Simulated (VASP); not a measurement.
AgI: single point with r2SCAN

The system is AgI.

```xyz
2
Lattice="0.0000 3.3777 3.3777 3.3777 0.0000 3.3777 3.3777 3.3777 0.0000" Properties=species:S:1:pos:R:3 pbc="T T T"
Ag    0.0000    0.0000    0.0000
I     5.0666    5.0666    5.0666
```

* Program: VASP 6.6.1
* Task: single point
* Functional: r2SCAN
* Potentials or basis: VASP PAW PBE potentials, release 64 (Ag, I)
* Cutoff: 550 eV
* k mesh: 4 × 4 × 4
* Occupations: gaussian, width 0.1 eV
* Spin: no spin polarisation

```json
{
  "Pressure": "-1.9 GPa",
  "Band gap on the k mesh": "1.80 eV"
}
```

Levels at points of the mesh, in eV from the valence-band top:
```tsv
k point	band 5	band 6	band 7	band 8	band 9	band 10	band 11	band 12	band 13	band 14
(0.00, 0.00, 0.00)	-2.64	-2.64	0.00	0.00	0.00	1.80	6.44	6.44	6.44	9.20
(0.50, 0.00, 0.00)	-2.61	-2.61	-2.53	-0.58	-0.58	3.26	6.81	6.81	7.28	9.52
(0.50, 0.50, 0.00)	-2.57	-2.54	-2.19	-1.46	-1.46	4.19	4.25	8.58	9.90	9.90
```

Run time: 62 s on 1 thread of AMD EPYC 7R13 Processor (Zen 3), with other jobs on the host, peak memory 0.22 GiB.

Caveat: the PAW data sets were made with another functional, which shifts forces and pressure a little; spin-orbit coupling is left out, which moves the levels of the heavy elements.
